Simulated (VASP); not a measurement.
# Li8Nb8HO23 (a cell with a defect) in VASP: notebook

Runs on Li8Nb8HO23 (a cell with a defect). Level: PBE. Tasks: single point.

Everything below comes from runs of VASP 6.6.1. Logs are shortened: lines on timing, memory, paths and dates and some standing lists are left out, and cuts for length are marked.

### Step 1. The cell of the first run

The cell holds a defect, 40 atoms: a = 5.550 Å, b = 11.101 Å, c = 11.101 Å, α = 55.75°, β = 55.75°, γ = 55.75°.

### Step 2. Single point, PBE, collinear spin

File INCAR:

```
SYSTEM = Li8Nb8HO23
PREC = Accurate
ENCUT = 520
EDIFF = 1E-7
ISMEAR = 0
SIGMA = 0.01
LREAL = Auto
LASPH = .TRUE.
NELM = 150
ALGO = Normal
ISIF = 2
LWAVE = .FALSE.
LCHARG = .FALSE.
ISPIN = 2
MAGMOM = 0 0 0 0 0 0 0 0 0.02 0.03 0.08 0.04 0.05 0.18 0.07 0.03 0 0 0 0 0 0 0 0 0 0 0 0 -0.01 -0.01 0 0 -0.01 0 0.01 0 0 0 0 0
LORBIT = 11
NUPDOWN = 1.0
LMAXMIX = 4
GGA = PE
NBANDS = 164
```

File KPOINTS:

```
Automatic mesh
0
Gamma
  1 1 1
  0.25 0.25 0.25
```

File POSCAR:

```
Li8Nb8HO23
1.0
    2.5949501352      1.4981951591      4.6722232478
   -5.1899002704      2.9963903182      9.3444464955
    0.0000000000     -5.9927806363      9.3444464955
Li Nb O H
8 8 23 1
Direct
    0.7297355288      0.3464604087      0.3569739747
    0.2104129631      0.1235504953      0.1057739324
    0.7077172095      0.3586671615      0.8644151716
    0.2229810956      0.1108722205      0.6067611418
    0.7205832269      0.8611293752      0.3689650593
    0.2231864271      0.6091936305      0.1101291866
    0.7198055922      0.8566833027      0.8589544869
    0.2048220742      0.6155872673      0.6133585920
    0.9859349092      0.5022482960      0.5013614482
    0.5005480005      0.2509215726      0.2497540653
    0.9953711260      0.5066697958      1.0006979112
    0.4909614788      0.2524404765      0.7535080794
    0.9997938571      1.0027275939      0.5019326389
    0.4959079679      0.7698811837      0.2449845333
    1.0091718576      1.0039489708      0.9934265470
    0.5021771601      0.7498274788      0.7512966093
    0.2866119804      0.3256217004      0.4411740155
    0.6458037309      0.4399306855      0.1369362399
    0.8950365198      0.1379087472      0.3206330558
    0.3923293587      0.0694881375      0.3924135987
    0.7812993869      0.1887767176      0.0731605821
    0.1442424791      0.3826999405      0.1954283818
    0.2837578122      0.3212962946      0.9390366429
    0.6329977637      0.4480021440      0.6344545274
    0.8951803958      0.1423349325      0.8163552874
    0.3915721305      0.0679985456      0.8887086286
    0.7792199897      0.1905829330      0.5734953824
    0.1467491452      0.3900770518      0.6878295576
    0.2843894412      0.8197770855      0.4429845913
    0.6414004461      0.9464216727      0.1269965992
    0.8914404029      0.6375634993      0.3182158902
    0.7731992321      0.6820797960      0.0799174863
    0.1343473569      0.8828100193      0.1985885213
    0.2803588987      0.8192499172      0.9430960272
    0.6443591833      0.9421121712      0.6377164120
    0.8890788709      0.6404147505      0.8191199483
    0.3925106709      0.5688135097      0.8885205684
    0.7910039238      0.6895739323      0.5697938893
    0.1442821840      0.8849240398      0.6956811893
    0.3847796648      0.5734201796      0.3861009492
```

Potentials or basis: VASP PAW PBE potentials, release 64 (Li_sv, Nb_sv, O, H).

Command:

```console
$ cat potpaw_PBE.64/Li_sv/POTCAR potpaw_PBE.64/Nb_sv/POTCAR potpaw_PBE.64/O/POTCAR potpaw_PBE.64/H/POTCAR > POTCAR
$ mpirun -np 1 vasp_std > vasp.out
```

OUTCAR:

```text
SYSTEM = Li8Nb8HO23
   PREC = Accurate
   ENCUT = 520
   EDIFF = 1E-7
   ISMEAR = 0
   LREAL = Auto
   LASPH = .TRUE.
   NELM = 150
   ISIF = 2
   ISPIN = 2
   LORBIT = 11
   NUPDOWN = 1.0
   GGA = PE

 ion  position               nearest neighbor table
   1  0.730  0.346  0.357-  22 2.06  27 2.09  19 2.15  17 2.19  18 2.27
   2  0.210  0.124  0.106-  23 2.00  19 2.05  30 2.11  21 2.25
   3  0.708  0.359  0.864-  37 2.04  21 2.09  28 2.17  23 2.22  25 2.27
   4  0.223  0.111  0.607-  25 2.07  35 2.08  17 2.11  20 2.23  27 2.28
   5  0.721  0.861  0.369-  38 2.03  33 2.03  20 2.03
   6  0.223  0.609  0.110-  31 2.05  34 2.07  18 2.08
   7  0.720  0.857  0.859-  26 2.08  39 2.08  32 2.16  36 2.24  34 2.27  35 2.28
   8  0.205  0.616  0.613-  36 2.01  29 2.07  24 2.08  38 2.21
   9  0.986  0.502  0.501-  24 1.86  31 1.88  17 1.90  38 2.10  28 2.14
  10  0.501  0.251  0.250-  22 1.87  21 1.90  20 1.90  18 2.10  17 2.16  19 2.17
  11  0.995  0.507  0.001-  36 1.90  18 1.91  23 1.98  32 2.02  37 2.13  22 2.15
  12  0.491  0.252  0.754-  28 1.88  26 1.91  27 1.93  23 2.07  24 2.15  25 2.17
  13  1.000  0.003  0.502-  19 1.89  35 1.90  29 1.94  27 2.09  39 2.14  20 2.14
  14  0.496  0.770  0.245-  33 1.86  32 1.96  30 1.98  29 2.06  31 2.16
  15  0.009  0.004  0.993-  25 1.88  34 1.91  30 1.94  26 2.09  21 2.11  33 2.18
  16  0.502  0.750  0.751-  39 1.89  37 1.90  38 1.94  34 2.11  36 2.12  35 2.12
  17  0.287  0.326  0.441-   9 1.90   4 2.11  10 2.16   1 2.19
[... 7 lines left out ...]
  25  0.895  0.142  0.816-  15 1.88   4 2.07  12 2.17   3 2.27
  26  0.392  0.068  0.889-  12 1.91   7 2.08  15 2.09
  27  0.779  0.191  0.573-  12 1.93   1 2.09  13 2.09   4 2.28
  28  0.147  0.390  0.688-  12 1.88   9 2.14   3 2.17
  29  0.284  0.820  0.443-  13 1.94  14 2.06   8 2.07
  30  0.641  0.946  0.127-  15 1.94  14 1.98   2 2.11
  31  0.891  0.638  0.318-   9 1.88   6 2.05  14 2.16
  32  0.773  0.682  0.080-  14 1.96  11 2.02   7 2.16
  33  0.134  0.883  0.199-  14 1.86   5 2.03  15 2.18
  34  0.280  0.819  0.943-  15 1.91   6 2.07  16 2.11   7 2.27
  35  0.644  0.942  0.638-  13 1.90   4 2.08  16 2.12   7 2.28
  36  0.889  0.640  0.819-  11 1.90   8 2.01  16 2.12   7 2.24
  37  0.393  0.569  0.889-  16 1.90   3 2.04  11 2.13
  38  0.791  0.690  0.570-  16 1.94   5 2.03   9 2.10   8 2.21
  39  0.144  0.885  0.696-  16 1.89   7 2.08  13 2.14
  40  0.385  0.573  0.386-

  LATTYP: Found a base centered monoclinic cell.
 ALAT       =    15.1977748150
 B/A-ratio  =     0.6829815988
 C/A-ratio  =     0.3652177897
 COS(beta)  =    -0.0918250334

  Lattice vectors:

 A1 = (   7.7848504056,  -1.4981951591,  -4.6722232477)
 A2 = (   2.5949501352,   7.4909757954,  -4.6722232477)
 A3 = (   2.5949501352,   1.4981951591,   4.6722232478)

Analysis of symmetry for initial positions (statically):
=====================================================================
 Subroutine PRICEL returns:
 Original cell was already a primitive cell.

 Routine SETGRP: Setting up the symmetry group for a
 base centered monoclinic supercell.

 Subroutine GETGRP returns: Found  1 space group operations
 (whereof  1 operations were pure point group operations)
 out of a pool of  4 trial point group operations.

The static configuration has the point symmetry C_1 .

Analysis of symmetry for dynamics (positions and initial velocities):
=====================================================================
 Subroutine PRICEL returns:
 Original cell was already a primitive cell.

 Routine SETGRP: Setting up the symmetry group for a
 base centered monoclinic supercell.

 Subroutine GETGRP returns: Found  1 space group operations
 (whereof  1 operations were pure point group operations)
 out of a pool of  4 trial point group operations.

The dynamic configuration has the point symmetry C_1 .

Analysis of structural, dynamic, and magnetic symmetry:
=====================================================================
 Subroutine PRICEL returns:
 Original cell was already a primitive cell.

 Routine SETGRP: Setting up the symmetry group for a
 base centered monoclinic supercell.

 Subroutine GETGRP returns: Found  1 space group operations
 (whereof  1 operations were pure point group operations)
 out of a pool of  4 trial point group operations.

The overall configuration has the point symmetry C_1 .

 Subroutine INISYM returns: Found  1 space group operations
[... 137 lines left out ...]
   NGX,Y,Z   is equivalent  to a cutoff of  12.58, 12.58, 12.58 a.u.
   NGXF,Y,Z  is equivalent  to a cutoff of  25.16, 25.16, 25.16 a.u.
 SYSTEM =  Li8Nb8HO23
   PREC   = accura    normal or accurate (medium, high low for compatibility)
   ISTART =      0    job   : 0-new  1-cont  2-samecut
   ICHARG =      2    charge: 1-file 2-atom 10-const
   ISPIN  =      2    spin polarized calculation?
   LNONCOLLINEAR =      F non collinear calculations
   LSORBIT =      F    spin-orbit coupling
[... 23 lines left out ...]
     AMIX_MAG =   1.60;   BMIX_MAG =  1.00
  volume/ion in A,a.u.               =      10.90        73.55
  Fermi-wavevector in a.u.,A,eV,Ry     =   1.390276  2.627242 26.298275  1.932869
  Thomas-Fermi vector in A             =   2.514227
   LORBIT       =     11    0 simple, 1 ext, 2 COOP (PROOUT), +10 PAW based schemes
   GGA     = PE    functional components
   LHFCALC =     F    Hartree Fock is set to
   AEXX    =    0.0000 exact exchange contribution
   IVDW    =     0    specifies the selected vdW correction
   LEPSILON=     F    determine dielectric tensor
   LRPA    =     F    only Hartree local field effects (RPA)
 spin polarized calculation
 Gauss-broadening in eV      SIGMA  =   0.01
  energy-cutoff  :      520.00
  volume of cell :      435.95
 maximum number of plane-waves:     11741
 NGX is ok and might be reduce to    42
   NGX = 21   NGY = 41   NGZ = 41

 number of electron     267.0000015 magnetization       1.0000080

 Free energy of the ion-electron system (eV)
  ---------------------------------------------------
  ext. energy  EPLUGINS =         0.00000000
  ---------------------------------------------------
  free energy    TOTEN  =      -313.92515700 eV

  energy without entropy =     -313.92515700  energy(sigma->0) =     -313.92515700

 E-fermi :   3.4599     XC(G=0): -10.5953

 val. band max:        6.3873569646   @ k =   0.2500   0.2500   0.2500
 cond. band min:       6.6783547068   @ k =   0.2500   0.2500   0.2500
 fundamental gap:      0.2909977422
 Fermi energy:         6.4833832666

 spin component 1

 k-point     1 :       0.2500    0.2500    0.2500
  band No.  band energies     occupation
      1     -50.9878      1.00000
      2     -50.9799      1.00000
      3     -50.9720      1.00000
      4     -50.9621      1.00000
      5     -50.9327      1.00000
      6     -50.9291      1.00000
[... 137 lines left out ...]
    144       7.5739      0.00000
    145       7.6572      0.00000
 Fermi energy:         3.4599470775

 spin component 2

 k-point     1 :       0.2500    0.2500    0.2500
  band No.  band energies     occupation
      1     -50.9380      1.00000
      2     -50.9288      1.00000
      3     -50.9268      1.00000
      4     -50.8986      1.00000
      5     -50.8950      1.00000
      6     -50.8676      1.00000
[... 137 lines left out ...]
    144       7.7292      0.00000
    145       7.7401      0.00000
 [bands above 145 left out]

------------------------ aborting loop because EDIFF is reached ----------------------------------------

  FORCE on cell =-STRESS in cart. coord.  units (eV):
  Direction    XX          YY          ZZ          XY          YZ          ZX
  --------------------------------------------------------------------------------------
  -------------------------------------------------------------------------------------
  Total       -0.8082540     -0.0077173     -1.7119880     -1.6436972      0.9397050      1.7436975
  in kB       -2.9704773     -0.0283625     -6.2918601     -6.0408793      3.4535829      6.4083981
  external PRESSURE =      -3.0969000 kB  Pullay stress =       0.0000000 kB

 VOLUME and BASIS-vectors are now :
 -----------------------------------------------------------------------------
  energy-cutoff  :      520.00
  volume of cell :      435.95
      direct lattice vectors                 reciprocal lattice vectors
     2.594950135  1.498195159  4.672223248     0.192681930  0.111244964  0.071343623
    -5.189900270  2.996390318  9.344446495    -0.096340965  0.055622482  0.035671811
     0.000000000 -5.992780636  9.344446495    -0.000000000 -0.111244964  0.035671811

 POSITION                                       TOTAL-FORCE (eV/Angst)
 -----------------------------------------------------------------------------------
      0.09553     -0.00785      9.98269         0.004729      0.002496     -0.004057
     -0.09520      0.05157      3.12601         0.004312     -0.000558     -0.000716
     -0.02496     -3.04525     14.73564         0.003124      0.000124     -0.000588
      0.00321     -2.96990      7.74770        -0.005905     -0.000925     -0.002823
     -2.59930      1.44873     14.86128        -0.002074      0.006528     -0.002221
     -2.58250      1.49978      7.76445        -0.002805     -0.005869     -0.001817
[... 32 lines left out ...]
     -4.21826     -1.30132     15.44400        -0.012772      0.015158     -0.027800
     -1.97751     -0.01915     10.76397        -0.003767      0.003923      0.002839
 -----------------------------------------------------------------------------------
    total drift:                               -0.004335     -0.002019     -0.011299

  FREE ENERGIE OF THE ION-ELECTRON SYSTEM (eV)
  ---------------------------------------------------
  free  energy   TOTEN  =      -313.9251570004 eV

  energy  without entropy=     -313.9251570004  energy(sigma->0) =     -313.92515700

 total charge

# of ion       s       p       d       tot
------------------------------------------
    1        2.012   0.044   0.000   2.057
    2        2.013   0.046   0.000   2.060
    3        2.012   0.044   0.000   2.055
    4        2.012   0.044   0.000   2.056
    5        2.014   0.046   0.000   2.059
    6        2.012   0.044   0.000   2.056
[... 32 lines left out ...]
   39        1.570   3.495   0.000   5.066
   40        0.555   0.003   0.000   0.559
--------------------------------------------------
tot         70.406 129.765  16.729 216.900

 magnetization (x)

# of ion       s       p       d       tot
------------------------------------------
    1        0.000   0.000   0.000   0.000
    2       -0.000   0.000   0.000   0.000
    3       -0.000   0.000   0.000   0.000
    4        0.000   0.000   0.000   0.000
    5       -0.000   0.000   0.000   0.000
    6        0.000   0.000   0.000   0.000
[... 32 lines left out ...]
   39        0.000  -0.000   0.000  -0.000
   40       -0.001   0.001   0.000  -0.001
--------------------------------------------------
tot          0.004  -0.045   0.835   0.795
```

It took 17 min on 1 thread of Oxide Virtual Turin-like, shared host; peak memory 0.87 GiB.

Results:

| Property | Result |
| --- | --- |
| Free energy | -313.9252 eV |
| Largest force | 0.046 eV/Å |
| Net moment | 1.00 μB per cell |
| Site moments | Li +0.00; Nb +0.03, +0.05, +0.13, +0.07, +0.09, +0.31, +0.12, +0.06; O -0.00, +0.00, -0.01, +0.01 (each value once); H -0.00 μB |
| Valence electrons inside the program's atomic spheres | Li 2.06; Nb 10.48, 10.43, 10.40, 10.41, 10.44, 10.42 (each value once); O 5.06, 5.07 (each value once); H 0.56 |

Forces on the atoms (eV/Å):
```
Li   0.005  0.002 -0.004
Li   0.004 -0.001 -0.001
Li   0.003  0.000 -0.001
Li  -0.006 -0.001 -0.003
Li  -0.002  0.007 -0.002
Li  -0.003 -0.006 -0.002
Li   0.003  0.000  0.004
Li  -0.003  0.004 -0.003
Nb   0.005  0.000  0.039
Nb   0.004  0.023  0.040
Nb   0.003 -0.005  0.015
Nb  -0.017  0.020  0.018
Nb   0.000 -0.024  0.025
Nb   0.010  0.013  0.018
Nb  -0.018 -0.013  0.023
Nb   0.004  0.018  0.039
O    0.003  0.011 -0.015
O    0.012  0.003 -0.004
O   -0.004 -0.019 -0.001
O   -0.005 -0.013 -0.015
O    0.004 -0.009 -0.017
O   -0.008  0.013 -0.017
O   -0.031  0.009  0.010
O    0.012 -0.009 -0.006
O    0.003 -0.006  0.001
O   -0.008 -0.025 -0.024
O    0.010 -0.010 -0.015
O    0.007  0.011 -0.015
O   -0.014  0.008  0.005
O    0.025 -0.003 -0.001
O   -0.018  0.007 -0.013
O    0.012 -0.014 -0.015
O    0.011  0.015 -0.003
O   -0.004  0.008 -0.005
O    0.011  0.014  0.005
O   -0.005 -0.025 -0.003
O   -0.005 -0.019 -0.017
O    0.016 -0.004 -0.017
O   -0.013  0.015 -0.028
H   -0.004  0.004  0.003
```

Caveat: the k points lie up to 1.14 Å⁻¹ apart, too coarse for converged energies, forces and pressures; the cutoff is under 1.25 times the usual one of these potentials, so pressure, stress and relaxed cells hold a basis-set (Pulay) error; the total moment is fixed, so each spin has its own Fermi level and the state may be an excited one.

### Step 3. Single point, PBE, collinear spin

File INCAR:

```
SYSTEM = Li8Nb8HO23
ALGO = Normal
EDIFF = 1E-6
ENCUT = 520
GGA = PE
ISIF = 2
ISMEAR = 0
ISPIN = 2
LASPH = .TRUE.
LCHARG = .FALSE.
LMAXMIX = 4
LORBIT = 11
LREAL = Auto
LWAVE = .FALSE.
MAGMOM = 0 0 0 0 0 0 0 0 0.1 0.05 0.1 0.1 0.08 0.35 0.18 0.07 -0.01 0 0 0 0 0 0 0 0.02 0 -0.01 0 -0.01 -0.01 -0.01 -0.01 -0.01 0 0 0 0 0 0 0
NBANDS = 164
NELECT = 268.0
NELM = 150
NUPDOWN = 2.0
PREC = Accurate
SIGMA = 0.01
```

KPOINTS is that of step 2.

File POSCAR:

```
Li8Nb8HO23
1.0
    2.5949501352      1.4981951591      4.6722232478
   -5.1899002704      2.9963903182      9.3444464955
    0.0000000000     -5.9927806363      9.3444464955
Li Nb O H
8 8 23 1
Direct
    0.7307652768      0.3460464292      0.3585433062
    0.2095798297      0.1199868170      0.1088665983
    0.7259386955      0.3559614825      0.8607984902
    0.2175385185      0.1139874830      0.6132382293
    0.7295660075      0.8625986965      0.3663864494
    0.2181622870      0.6090000933      0.1128986730
    0.7216490931      0.8568666841      0.8607161836
    0.2069934540      0.6116053994      0.6158586334
    0.9926060338      0.5025246058      0.5043958855
    0.5017716758      0.2510851126      0.2517314663
    0.9950873838      0.5062024594      1.0034298379
    0.5057521333      0.2503644001      0.7560445347
    0.9961255822      1.0041027058      0.5051890672
    0.5051644210      0.7673135911      0.2480632698
    1.0097186885      1.0001610584      1.0038921297
    0.5035327433      0.7493946448      0.7535818517
    0.2885359177      0.3256809554      0.4408423751
    0.6396343481      0.4442559561      0.1377797875
    0.8919640255      0.1397797501      0.3199188754
    0.3947643616      0.0691776058      0.3894700437
    0.7772907029      0.1952867634      0.0711474505
    0.1408781915      0.3851751123      0.1957594608
    0.2728408743      0.3230795387      0.9410909364
    0.6334712358      0.4505157270      0.6349689293
    0.8882618292      0.1473595655      0.8164185929
    0.3905726234      0.0699887094      0.8851870206
    0.7846660595      0.1913046236      0.5707712635
    0.1541856233      0.3926501630      0.6856316917
    0.2732699761      0.8211713565      0.4426265706
    0.6337891869      0.9509246247      0.1315999731
    0.8865547220      0.6353198992      0.3206014781
    0.7718259499      0.6873820783      0.0762839992
    0.1339520312      0.8885737813      0.1919157016
    0.2723160025      0.8218778234      0.9400531203
    0.6396797847      0.9447726953      0.6370770126
    0.8860209424      0.6413896266      0.8195110431
    0.3927818591      0.5681495179      0.8881597341
    0.7890426992      0.6933599121      0.5675993053
    0.1444143616      0.8835273739      0.6936033853
    0.3841045934      0.5743822089      0.3848404785
```

Potentials or basis: VASP PAW PBE potentials, release 64 (Li_sv, Nb_sv, O, H).

Command:

```console
$ cat potpaw_PBE.64/Li_sv/POTCAR potpaw_PBE.64/Nb_sv/POTCAR potpaw_PBE.64/O/POTCAR potpaw_PBE.64/H/POTCAR > POTCAR
$ mpirun -np 1 vasp_std > vasp.out
```

Wall time 16 min (1 thread of Oxide Virtual Turin-like, shared host); peak memory 0.88 GiB.

Results (log left out):

```yaml
Free_energy: -307.2996 eV
Largest_force: 0.035 eV/Å
Net_moment: 2.00 μB per cell
Site_moments: Li +0.00, -0.00 (each value once); Nb +0.17, +0.09, +0.14, +0.55, +0.28, +0.12 (each value once); O -0.01, -0.00, +0.00, +0.02 (each value once); H -0.00 μB
Valence_electrons_inside_the_program's_atomic_spheres: Li 2.06; Nb 10.49, 10.45, 10.42, 10.41, 10.46, 10.43 (each value once); O 5.07, 5.06, 5.08 (each value once); H 0.56
```

Forces on the atoms (eV/Å):
```
Li   0.000 -0.001 -0.002
Li   0.001 -0.003 -0.005
Li   0.000  0.000 -0.001
Li  -0.001  0.003 -0.004
Li   0.000 -0.001 -0.004
Li  -0.002  0.002 -0.005
Li   0.000  0.000 -0.003
Li   0.004  0.002 -0.003
Nb   0.007  0.007  0.034
Nb   0.001 -0.004  0.028
Nb   0.009 -0.010  0.015
Nb   0.012  0.003  0.006
Nb   0.019 -0.007  0.018
Nb   0.003 -0.005 -0.003
Nb  -0.006 -0.001  0.028
Nb   0.004 -0.001  0.031
O   -0.007  0.012 -0.010
O    0.013  0.006 -0.006
O   -0.011 -0.007 -0.002
O   -0.017  0.001 -0.007
O    0.009 -0.010 -0.012
O    0.000  0.016 -0.014
O   -0.015  0.011 -0.001
O    0.009 -0.011 -0.011
O   -0.006 -0.010 -0.005
O   -0.013  0.003 -0.002
O   -0.003 -0.014 -0.002
O    0.003  0.007 -0.006
O   -0.012  0.014 -0.005
O    0.017 -0.002 -0.003
O   -0.014 -0.002 -0.007
O   -0.005 -0.013  0.006
O    0.016  0.014  0.006
O   -0.005  0.013 -0.009
O    0.010  0.001 -0.006
O   -0.008 -0.014 -0.008
O   -0.009 -0.003 -0.013
O    0.007 -0.014 -0.006
O    0.000  0.011 -0.009
H   -0.008  0.003  0.001
```

Caveat: the k points lie up to 1.14 Å⁻¹ apart, too coarse for converged energies, forces and pressures; the cell carries a net charge on a neutralising background, which shifts energy and pressure; the cell is charged against a uniform background, so pressure and absolute levels hang on convention; the cutoff is under 1.25 times the usual one of these potentials, so pressure, stress and relaxed cells hold a basis-set (Pulay) error; the moment is held away from its start; the total moment is fixed, so each spin has its own Fermi level and the state may be an excited one.
